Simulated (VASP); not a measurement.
Set up this calculation in VASP 6.6.1, as the native input.

```yaml
Task: single point
Functional: revPBE
Dispersion: D4
Potentials_or_basis: VASP PAW PBE potentials, release 64 (I)
Cutoff: 520 eV
k_mesh: 9 × 9 × 9
Occupations: fermi-dirac, width 0.05 eV
Spin: no spin polarisation
Dipole_correction: no
Further_INCAR_settings: ALGO = Fast; EDIFF = 1e-06; NBANDS = 10
```

The structure of I lies in POSCAR:

```
I
1.0
    0.0000000000      2.2652261921      3.5521619240
    2.2516841017      0.0000000000      3.5521619240
    2.2516841017      2.2652261921      0.0000000000
I
1
Direct
    0.0000000000      0.0000000000      0.0000000000
```

One way to write it, as run:

INCAR

```
SYSTEM = I
PREC = Accurate
ENCUT = 520
EDIFF = 1E-6
ISMEAR = -1
SIGMA = 0.05
LREAL = .FALSE.
LASPH = .TRUE.
NELM = 100
ALGO = Fast
ISIF = 2
LWAVE = .FALSE.
LCHARG = .FALSE.
GGA = RE
IVDW = 13
NBANDS = 10
```

KPOINTS

```
Automatic mesh
0
G
  9 9 9
  0 0 0
```

Potentials or basis: VASP PAW PBE potentials, release 64 (I).

Command:

```bash
$ cat potpaw_PBE.64/I/POTCAR > POTCAR
$ mpirun -np 1 vasp_std > vasp.out
```

Results of the run:

```yaml
Pressure: -0.1 GPa
Band_gap_on_the_k_mesh: zero (an odd number of electrons rules out a gap without spin polarisation)
Dispersion_energy_per_atom: -0.659 eV
```

Caveat: the PAW data sets were made with another functional, which shifts forces and pressure a little; spin-orbit coupling is left out, which moves the levels of the heavy elements; an odd number of electrons without spin polarisation forces a metal; a magnetic or distorted state may lie lower.

It took 52 s on 1 thread of Oxide Virtual Turin-like Processor, with other jobs on the host, peak memory 0.15 GiB.
